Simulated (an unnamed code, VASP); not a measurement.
## Ti12HN12: VASP beside the unnamed code

```
Ti N H
1.0
     5.94736    0.00000    0.00000
     0.00000    5.94736    0.00000
     0.00000    0.00000   21.65336
Ti N H
12 12 1
Direct
  0.25000 0.25000 0.18473
  0.25000 0.75000 0.18473
  0.75000 0.25000 0.18473
  0.75000 0.75000 0.18473
  0.00000 0.00000 0.28018
  0.00000 0.50000 0.28018
  0.50000 0.00000 0.28018
  0.50000 0.50000 0.28018
  0.25000 0.25000 0.37159
  0.25000 0.75000 0.37159
  0.75000 0.25000 0.37159
  0.75000 0.75000 0.37159
  0.00000 0.00000 0.18473
  0.00000 0.50000 0.18473
  0.50000 0.00000 0.18473
  0.50000 0.50000 0.18473
  0.25000 0.25000 0.27868
  0.25000 0.75000 0.27868
  0.75000 0.25000 0.27868
  0.75000 0.75000 0.27868
  0.00000 0.00000 0.38116
  0.00000 0.50000 0.38116
  0.50000 0.00000 0.38116
  0.50000 0.50000 0.38116
  0.00000 0.16667 0.51047
```

Alike in both runs: task single point; functional PBE; dispersion D3(BJ); k mesh 5 × 5 × 1; occupations gaussian, width 0.1 eV; no spin polarisation.

|  | VASP | unnamed code |
| --- | --- | --- |
| version | VASP 6.6.1 | unnamed code |
| potentials or method | VASP PAW PBE potentials, release 64 (Ti_sv, N, H) | scalar-relativistic, plane waves, PAW |
| plane-wave cutoff (eV) | 520 | 420 |
| valence electrons in the cell | 205 | 205 |

|  | VASP | unnamed code | unnamed code less VASP |
| --- | --- | --- | --- |
| gap on the k mesh at the Fermi level (eV) | none | none | - |
| rms of the force components (eV/Å) | 0.641 | 0.637 | -0.0031 |

A gap of «none» marks a metal or a gap that the smearing closes. The unnamed code's warnings: vacuum below fermi.

Run times:

- unnamed code: 73 s of wall time on 4 threads of an Arm Neoverse V2, started by `dft run input.yaml --threads 4 --pin off --max-ram 12288MiB --backend cpu --events-out ev --progress --plain --runs-dir out`.

Each time is that of a single run on a host shared with other jobs, which can slow it. A run may also have computed things that aren't shown. The unnamed code was a development build. These times show the scale of the cost.
